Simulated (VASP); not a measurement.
# Al12N in VASP: notebook, part 2 of 2

VASP 6.6.1.

### 3 Single point, PBE

INCAR reads:

```
SYSTEM = Al12N
PREC = Accurate
ENCUT = 520
EDIFF = 1E-7
ISMEAR = 0
SIGMA = 0.1
LREAL = .False.
LASPH = .True.
NELM = 60
ALGO = Fast
ISIF = 2
LWAVE = .False.
LCHARG = .False.
LDIPOL = .True.
IDIPOL = 3
DIPOL = 0.5 0.5 0.327
GGA = PE
NBANDS = 32
```

KPOINTS reads:

```
regular mesh
0
Gamma
  6 6 1
  0 0 0
```

POSCAR reads:

```
Al12N
1.0
    5.7143028096      0.0000000000      0.0000000000
   -2.8571514048      4.9487313980      0.0000000000
    0.0000000000      0.0000000000     20.1016425062
Al N
12 1
Direct
    0.3333333333      0.1666666667      0.1989887144
    0.3333333333      0.6666666667      0.1989887144
    0.8333333333      0.1666666667      0.1989887144
    0.8333333333      0.6666666667      0.1989887144
    0.1666666667      0.3333333333      0.3134533093
    0.1666666667      0.8333333333      0.3134533093
    0.6666666667      0.3333333333      0.3134533093
    0.6666666667      0.8333333333      0.3134533093
    0.0000000000      0.0000000000      0.4279074460
    0.0000000000      0.5000000000      0.4279074460
    0.5000000000      0.0000000000      0.4279074460
    0.5000000000      0.5000000000      0.4279074460
    0.0833333333      0.3333333333      0.4841751066
```

Potentials or basis: VASP PAW PBE potentials, release 64 (Al, N).

Command:

```
$ cat potpaw_PBE.64/Al/POTCAR potpaw_PBE.64/N/POTCAR > POTCAR
$ mpirun -np 1 vasp_std > vasp.out
```

OUTCAR:

```text
SYSTEM = Al12N
   PREC = Accurate
   ENCUT = 520
   EDIFF = 1E-7
   ISMEAR = 0
   LREAL = .False.
   LASPH = .True.
   NELM = 60
   ISIF = 2
   GGA = PE

 ion  position               nearest neighbor table
   1  0.333  0.167  0.199-   5 2.83   6 2.83   7 2.83   4 2.86   2 2.86   2 2.86   4 2.86   3 2.86
                             3 2.86
   2  0.333  0.667  0.199-   6 2.83   5 2.83   8 2.83   3 2.86   1 2.86   1 2.86   3 2.86   4 2.86
                             4 2.86
   3  0.833  0.167  0.199-   7 2.83   8 2.83   5 2.83   4 2.86   2 2.86   4 2.86   2 2.86   1 2.86
                             1 2.86
   4  0.833  0.667  0.199-   8 2.83   7 2.83   6 2.83   3 2.86   1 2.86   3 2.86   1 2.86   2 2.86
                             2 2.86
   5  0.167  0.333  0.313-   9 2.83  12 2.83  10 2.83   1 2.83   2 2.83   3 2.83   8 2.86   6 2.86
                             6 2.86   8 2.86   7 2.86   7 2.86
   6  0.167  0.833  0.313-  10 2.83  11 2.83   9 2.83   2 2.83   1 2.83   4 2.83   7 2.86   5 2.86
                             5 2.86   7 2.86   8 2.86   8 2.86
   7  0.667  0.333  0.313-  11 2.83  10 2.83  12 2.83   3 2.83   4 2.83   1 2.83   8 2.86   6 2.86
                             8 2.86   6 2.86   5 2.86   5 2.86
   8  0.667  0.833  0.313-  12 2.83   9 2.83  11 2.83   4 2.83   3 2.83   2 2.83   7 2.86   5 2.86
[... 931 lines left out ...]
  -------------------------------------------------------------------------------------
  Total       -3.7045479     -4.5439304      2.6878545     -1.9411538     -3.1653027      3.4205204
  in kB      -10.4413613    -12.8071818      7.5757854     -5.4711908     -8.9214852      9.6408226
  external PRESSURE =      -5.2242526 kB  Pullay stress =       0.0000000 kB

 VOLUME and BASIS-vectors are now :
 -----------------------------------------------------------------------------
  energy-cutoff  :      520.00
  volume of cell :      568.45
      direct lattice vectors                 reciprocal lattice vectors
     5.714302810  0.000000000  0.000000000     0.174999476  0.101035995  0.000000000
    -2.857151405  4.948731398  0.000000000     0.000000000  0.202071990  0.000000000
     0.000000000  0.000000000 20.101642506     0.000000000  0.000000000  0.049747179

 POSITION                                       TOTAL-FORCE (eV/Angst)
 -----------------------------------------------------------------------------------
      1.42858      0.82479      4.00000        -0.082197      0.057828     -0.132923
     -0.00000      3.29915      4.00000         0.001878     -0.072177     -0.150310
      4.28573      0.82479      4.00000         0.059150      0.034565     -0.155181
      2.85715      3.29915      4.00000         0.041345      0.006973     -0.234075
      0.00000      1.64958      6.30093         0.110451      0.024472     -0.179059
     -1.42858      4.12394      6.30093         0.006689     -0.049438      0.112384
      2.85715      1.64958      6.30093         0.068092     -0.044504      0.123870
      1.42858      4.12394      6.30093        -0.061426      0.073272      0.134377
      0.00000      0.00000      8.60164        -0.255501      0.760336      1.299783
     -1.42858      2.47437      8.60164        -2.335961      2.032450     -1.639417
      2.85715      0.00000      8.60164        -0.203773      0.096828     -0.117326
      1.42858      2.47437      8.60164        -0.706654     -0.240373      0.893635
     -0.47619      1.64958      9.73271         3.357906     -2.680233      0.044242
 -----------------------------------------------------------------------------------
    total drift:                                0.000045      0.000037     -0.000075

  FREE ENERGIE OF THE ION-ELECTRON SYSTEM (eV)
  ---------------------------------------------------
  free  energy   TOTEN  =       -50.0791550220 eV

  energy  without entropy=      -50.0599417758  energy(sigma->0) =      -50.06954840

 vacuum level on the upper side and lower side of the slab         5.108         3.910
```

stdout:

```text
POSCAR found type information on POSCAR AlN
 POSCAR found :  2 types and      13 ions
 scaLAPACK will be used
 LDA part: xc-table for (Slater+PW92), standard interpolation
 POSCAR, INCAR and KPOINTS ok, starting setup
 FFT: planning ... GRIDC
 FFT: planning ... GRID_SOFT
 FFT: planning ... GRID
 WAVECAR not read
 entering main loop
```

It took 19 min on 1 thread of Oxide Virtual Turin-like, shared host; peak memory 0.7 GiB.

Results:

```yaml
Free_energy: -50.0792 eV
Largest_force: 4.297 eV/Å
Band_gap_on_the_k_mesh: zero (an odd number of electrons rules out a gap without spin polarisation)
```

Forces on the atoms (eV/Å):
```
Al  -0.082  0.058 -0.133
Al   0.002 -0.072 -0.150
Al   0.059  0.035 -0.155
Al   0.041  0.007 -0.234
Al   0.110  0.024 -0.179
Al   0.007 -0.049  0.112
Al   0.068 -0.045  0.124
Al  -0.061  0.073  0.134
Al  -0.256  0.760  1.300
Al  -2.336  2.032 -1.639
Al  -0.204  0.097 -0.117
Al  -0.707 -0.240  0.894
N    3.358 -2.680  0.044
```

Levels at points of the mesh, in eV from the Fermi level:
```csv
k point,band 17,band 18,band 19,band 20,band 21,band 22,band 23,band 24
"(0.00, 0.00, 0.00)",-2.45,-2.04,-1.68,-1.26,-0.41,-0.23,-0.18,0.93
"(0.50, 0.00, 0.00)",-1.05,-0.59,-0.54,-0.14,0.00,0.17,1.01,1.14
"(0.00, 0.50, 0.00)",-1.06,-0.58,-0.48,-0.29,-0.01,0.14,1.00,1.22
"(0.50, 0.50, 0.00)",-1.08,-0.55,-0.44,-0.40,0.00,0.16,1.07,1.18
```

### 4 Single point, PBE

INCAR reads:

```
SYSTEM = Al12N
  PREC = Accurate
  ENCUT = 520
  EDIFF = 1E-6
  ISMEAR = 0
  SIGMA = 0.1
  LREAL = .False.
  LASPH = .True.
  NELM = 100
  ALGO = Fast
  ISIF = 2
  LWAVE = .False.
  LCHARG = .False.
  LDIPOL = .True.
  IDIPOL = 3
  DIPOL = 0.5 0.5 0.327
  GGA = PE
  NBANDS = 32
```

KPOINTS is that of step 3.

POSCAR: that of step 3 with these lines changed.

```diff
@@ -20,2 +20,2 @@
     0.5000000000      0.5000000000      0.4279074460
-    0.0833333333      0.3333333333      0.4841751066
+    0.2500000000      0.1666666667      0.4839978943
```

Command:

```
$ cat potpaw_PBE.64/Al/POTCAR potpaw_PBE.64/N/POTCAR > POTCAR
$ mpirun -np 1 vasp_std > vasp.out
```

Wall time 21 min (1 thread of Oxide Virtual Turin-like, shared host); peak memory 0.71 GiB.

It converged, with:

- Free energy: -50.2461 eV
- Largest force: 4.571 eV/Å
- Band gap on the k mesh: zero (an odd number of electrons rules out a gap without spin polarisation)

Forces on the atoms (eV/Å):
```
Al  -0.047  0.006 -0.154
Al  -0.010 -0.016 -0.105
Al   0.004 -0.022 -0.119
Al  -0.047  0.032 -0.135
Al  -0.099  0.040 -0.048
Al  -0.023 -0.020  0.009
Al  -0.028 -0.014  0.015
Al   0.071  0.002 -0.022
Al  -2.164 -1.950 -1.630
Al  -0.124 -0.035 -0.122
Al  -0.936  0.289  0.943
Al  -0.317 -0.967  1.343
N    3.720  2.656  0.024
```

Levels at points of the mesh, in eV from the Fermi level:
| k point | band 17 | band 18 | band 19 | band 20 | band 21 | band 22 | band 23 | band 24 |
| --- | --- | --- | --- | --- | --- | --- | --- | --- |
| (0.00, 0.00, 0.00) | -2.27 | -2.02 | -1.72 | -1.10 | -0.27 | -0.19 | -0.09 | 1.09 |
| (0.50, 0.00, 0.00) | -0.78 | -0.54 | -0.46 | -0.23 | -0.15 | 0.41 | 1.03 | 1.42 |
| (0.00, 0.50, 0.00) | -0.75 | -0.64 | -0.40 | -0.22 | -0.08 | 0.46 | 1.04 | 1.43 |
| (0.50, 0.50, 0.00) | -0.86 | -0.65 | -0.43 | -0.14 | 0.00 | 0.52 | 1.03 | 1.53 |

### 5 Summary

```csv
cell,further INCAR settings,gap on the mesh (eV),largest force (eV/Å)
"as given, atomic positions A",ALGO = Fast; EDIFF = 1e-06; NBANDS = 32,none,1.51
"as given, atomic positions B",ALGO = Fast; EDIFF = 1e-07; NBANDS = 32,none,4.30
"as given, atomic positions C",ALGO = Fast; EDIFF = 1e-06; NBANDS = 32,none,4.57
```

Alike in all rows: task single point; level PBE; potentials or basis VASP PAW PBE potentials, release 64 (Al, N); no spin polarisation; k mesh 6 × 6 × 1; cutoff (eV) 520; smearing gaussian 0.1 eV.

Total energies depend on the potentials used, so only differences within one code and one set of settings carry meaning.
